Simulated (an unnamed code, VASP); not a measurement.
# One calculation of Si2SnB3, two programs

```
Si Sn B
1.0
    -1.72006    5.17110    2.48149
     1.72006   -5.17110    2.48149
     1.72006    5.17110   -2.48149
Si Sn B
2 1 3
Direct
  0.33378 0.00596 0.32782
  0.67814 0.00596 0.67218
  0.98945 0.98945 0.00000
  0.53839 0.72125 0.81714
  0.90411 0.72125 0.18286
  0.30613 0.80613 0.50000
```

Alike in both runs: functional PBE; k mesh 6 × 6 × 6; occupations gaussian, width 0.2 eV; no spin polarisation.

The unnamed code relaxed the structure, and its values are those at the end. VASP's run is a single point on that final structure, the one shown.

|  | VASP | unnamed code |
| --- | --- | --- |
| version | VASP 6.6.1 | unnamed code |
| potentials or method | VASP PAW PBE potentials, release 64 (Si, Sn_d, B) | scalar-relativistic, plane waves, PAW |
| plane-wave cutoff (eV) | 520 | 420 |
| valence electrons in the cell | 31 | 31 |

|  | VASP | unnamed code | unnamed code less VASP |
| --- | --- | --- | --- |
| gap on the k mesh at the Fermi level (eV) | none | none | - |
| pressure (GPa) | 0.1 | 0.1 | +0.07 |
| rms of the force components (eV/Å) | 0.008 | 0.008 | -0.0006 |

A gap of «none» marks a metal or a gap that the smearing closes.

The k mesh is coarse, so the values compare programs but aren't converged.

How long it took:

- unnamed code: 101 s of wall time on 1 thread of an Intel Xeon at 2.5 GHz (Skylake/Cascade Lake), started by `dft run input.yaml --threads 1 --pin off --max-ram 2560MiB --backend cpu --events-out ev --progress --plain --runs-dir out`.

Each run was timed once on a shared host, so it is rough. The unnamed code's time covers its whole relaxation, of 6 steps. The unnamed code was a development build. These times show the scale of the cost.
